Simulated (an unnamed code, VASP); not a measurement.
**One calculation of I, two programs**

```
CELL_PARAMETERS angstrom
2.38744 1.37839 1.94892
-2.38744 1.37839 1.94892
0.00000 -2.75678 1.94892
ATOMIC_POSITIONS crystal
I 0.50000 0.50000 0.50000
```

Alike in both runs: functional PBEsol; k mesh 18 × 18 × 18; occupations gaussian, width 0.1 eV; no spin polarisation.

The unnamed code relaxed the structure, and its values are those at the end. VASP's run is a single point on that final structure, the one shown.

```csv
,VASP,unnamed code
version,VASP 6.6.1,unnamed code
potentials or method,"VASP PAW PBE potentials, release 64 (I)","scalar-relativistic, plane waves, PAW"
plane-wave cutoff (eV),520,420
valence electrons in the cell,7,17
```

|  | VASP | unnamed code | unnamed code less VASP |
| --- | --- | --- | --- |
| gap on the k mesh at the Fermi level (eV) | none | none | - |
| pressure (GPa) | 0.0 | 0.0 | -0.01 |

VASP's potentials were made for PBE, not for PBEsol. A gap of «none» marks a metal or a gap that the smearing closes. With one functional, cell and mesh, what is left measures potentials, basis and numerics. VASP's potentials hold 7 valence electrons a cell and the unnamed code's 17, so a difference there can come from the potentials and not from the codes.

Spin-orbit coupling is off throughout.
